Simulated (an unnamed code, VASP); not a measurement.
Na2H5: VASP beside the unnamed code

```
Na H
1.0
    -2.76139    2.76139    3.37490
     2.76139   -2.76139    3.37490
     2.76139    2.76139   -3.37490
Na H
2 5
Direct
  0.75000 0.25000 0.50000
  0.25000 0.75000 0.50000
  0.77475 0.00025 0.77500
  0.22525 0.99975 0.22500
  0.00025 0.22525 0.22551
  0.99975 0.77475 0.77449
  0.00000 0.00000 0.00000
```

Alike in both runs: functional PBE; k mesh 4 × 4 × 4; occupations gaussian, width 0.1 eV; no spin polarisation.

The unnamed code relaxed the structure, and its values are those at the end. VASP's run is a single point on that final structure, the one shown.

|  | VASP | unnamed code |
| --- | --- | --- |
| version | VASP 6.6.1 | unnamed code |
| potentials or method | VASP PAW PBE potentials, release 64 (Na_pv, H) | scalar-relativistic, plane waves, PAW |
| plane-wave cutoff (eV) | 520 | 420 |
| valence electrons in the cell | 19 | 23 |

```csv
,VASP,unnamed code,unnamed code less VASP
gap on the k mesh at the Fermi level (eV),none,none,-
pressure (GPa),-0.2,-0.1,+0.06
rms of the force components (eV/Å),0.008,0.008,-0.0002
```

A gap of «none» marks a metal or a gap that the smearing closes. VASP's potentials hold 19 valence electrons a cell and the unnamed code's 23, so a difference there can come from the potentials and not from the codes.

The k mesh is coarse, so the values compare programs but aren't converged.

How long it took:

|  | VASP | unnamed code |
| --- | --- | --- |
| wall time | not given | 16 s |
| run on | 1 core | 1 thread |
| processor | virtual AMD Turin | Arm Neoverse V2 |
| launch command | `mpirun -np 1 vasp_std > vasp.out` | `dft run input.yaml --threads 1 --pin off --max-ram 2560MiB --backend cpu --events-out ev --progress --plain --runs-dir out` |

Each time is that of a single run on a shared host, so it is rough. The unnamed code's time covers its whole relaxation, of 10 steps. The unnamed code was a development build.
